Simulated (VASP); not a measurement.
# C: electric field gradients with LDA

Crystal: C.

```xyz
2
Lattice="0.0000 1.8184 1.8184 1.8184 0.0000 1.8184 1.8184 1.8184 0.0000" Properties=species:S:1:pos:R:3 pbc="T T T"
C     1.8184    1.8184    1.8184
C     2.7276    2.7276    2.7276
```

```json
{"Program": "VASP 6.6.1", "Task": "electric field gradients", "Functional": "LDA", "Potentials or basis": "VASP PAW LDA potentials, release 64 (C)", "Cutoff": "520 eV", "k mesh": "16 × 16 × 16", "Occupations": "fermi-dirac, width 0.03 eV", "Spin": "no spin polarisation", "Dipole correction": "no", "Further INCAR settings": "ALGO = Normal; EDIFF = 1e-08; NBANDS = 11"}
```

* Pressure: -33.8 GPa
* Band gap on the k mesh: 3.96 eV (least direct gap 5.38 eV)
* Largest electric field gradient by atom: under 0.05 V/Å² on every atom

Levels at points of the mesh, in eV from the valence-band top:
```csv
k point,band 1,band 2,band 3,band 4,band 5,band 6,band 7,band 8
"(0.00, 0.00, 0.00)",-20.56,0.00,0.00,0.00,5.38,5.38,5.38,12.25
"(0.50, 0.00, 0.00)",-15.04,-12.73,-2.64,-2.64,8.13,8.13,8.23,14.87
"(0.50, 0.50, 0.00)",-12.21,-12.21,-5.95,-5.95,4.57,4.57,15.76,15.76
```

Wall time 15 s on 1 thread of Intel(R) Xeon(R) Processor (Emerald Rapids), with other jobs on the host, peak memory 0.12 GiB.

Caveat: the cell stands under tension. A k mesh can miss the band edges.
